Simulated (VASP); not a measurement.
A run of VASP 6.6.1 is set up as follows.

File POSCAR:

```
Ga4Sb3N
1.0
    6.6332777355      0.0000000000     -0.0355319595
    0.0000000000      4.0178049036      0.0000000000
   -0.0376970141      0.0000000000      7.1140433036
N Sb Ga
1 3 4
Direct
   -0.0041889583      0.0000000000      0.3373828484
    0.0043892796      0.5000000000      0.8352220451
    0.4919797329      0.5000000000      0.1884150445
    0.5097489101      0.0000000000      0.6411000513
    0.2913361898      0.0000000000      0.3335318763
    0.3973632286      0.5000000000      0.8394243449
    0.9046627972      0.5000000000      0.2236125693
    0.9047088200      0.0000000000      0.6013112202
```

The input INCAR.step1:

```
PREC = Accurate
ENCUT = 520
EDIFF = 1E-5
ISMEAR = -1
SIGMA = 0.02
LREAL = False
LASPH = True
NELM = 60
ALGO = Normal
ISIF = 2
LWAVE = True
LCHARG = False
NBANDS = 46
GGA = PE
KPAR = 4
```

INCAR.step2

```
PREC = Accurate
ENCUT = 520
EDIFF = 1E-6
ISMEAR = -1
SIGMA = 0.02
LREAL = False
LASPH = True
NELM = 60
ALGO = Normal
ISIF = 2
LWAVE = False
LCHARG = False
GGA = PE
LHFCALC = True
HFSCREEN = 0.2079
PRECFOCK = Fast
NBANDS = 46
ISTART = 1
KPAR = 4
```

KPOINTS

```
regular mesh
0
Gamma
  2 4 2
```

Potentials or basis: VASP PAW PBE potentials, release 64 (N, Sb, Ga_d).

Command:

```sh
$ cat potpaw_PBE.64/N/POTCAR potpaw_PBE.64/Sb/POTCAR potpaw_PBE.64/Ga_d/POTCAR > POTCAR
$ cp INCAR.step1 INCAR
$ mpirun -np 4 vasp_std > vasp.out
$ cp INCAR.step2 INCAR
$ mpirun -np 4 vasp_std > vasp.out
```

Estimate the largest force.

0.211 eV/Å.

Estimate the band gap on the k mesh.

zero (bands 36 and 37 overlap by 0.10 eV).

Stress tensor (GPa, compression positive):
```
-0.65  0.00 -0.02
 0.00 -0.08  0.00
-0.02  0.00 -0.82
```

Caveat: the k points lie up to 0.47 Å⁻¹ apart; the PAW data sets were made with another functional, which shifts forces and pressure a little; spin-orbit coupling is left out, which moves the levels of the heavy elements.

The HSE06 single point behind this (8 atoms in its input) took 9.2 min (wall time) on 4 MPI ranks of Intel Xeon Platinum 8559C (Emerald Rapids). The host was shared, so the time is rough.
